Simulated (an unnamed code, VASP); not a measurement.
# Two plane-wave programs on W

```
W
1.0
     0.00000   -1.99913   -1.99913
     0.00000    1.99913   -1.99913
     3.99825    0.00000    0.00000
W
2
Direct
  0.52021 0.47979 0.49660
  0.97979 0.02021 0.00340
```

Change from the starting cell: mode 4 frozen in at -0.081 Å and mode 6 at -0.014 Å (largest displacements).

Alike in both runs: task single point; functional PBEsol; k mesh 16 × 16 × 12; occupations gaussian, width 0.15 eV; no spin polarisation.

|  | VASP | unnamed code |
| --- | --- | --- |
| version | VASP 6.6.1 | unnamed code |
| potentials or method | VASP PAW PBE potentials, release 64 (W_sv) | scalar-relativistic, plane waves, PAW |
| plane-wave cutoff (eV) | 520 | 420 |
| valence electrons in the cell | 28 | 28 |

VASP gave:

| Quantity | Value |
| --- | --- |
| gap on the k mesh at the Fermi level (eV) | none |
| pressure (GPa) | 2.2 |
| traceless stress, the component that is largest in VASP (GPa) | -2.47 |
| rms of the force components (eV/Å) | 0.415 |

**Question.** What did the unnamed code give for the same quantities?

**Answer.** gap on the k mesh at the Fermi level (eV): none; pressure (GPa): 1.6; traceless stress, the component that is largest in VASP (GPa): -2.45; rms of the force components (eV/Å): 0.410.

VASP's potentials were made for PBE, not for PBEsol, and the unnamed code warns of the same on its side. Atom by atom the forces differ by 0.004 eV/Å (rms over components). A gap of «none» marks a metal or a gap that the smearing closes.

Neither program's run includes spin-orbit coupling.

Time and hardware:

- unnamed code: 20 s of wall time on 2 threads of an Arm Neoverse N1, started by `dft run input.yaml --threads 2 --pin off --max-ram 4096MiB --backend cpu --events-out ev --progress --plain --runs-dir out`.

Each time is that of a single run on a shared host, so it is rough. A run may also have computed things that aren't shown. The unnamed code was a development build.
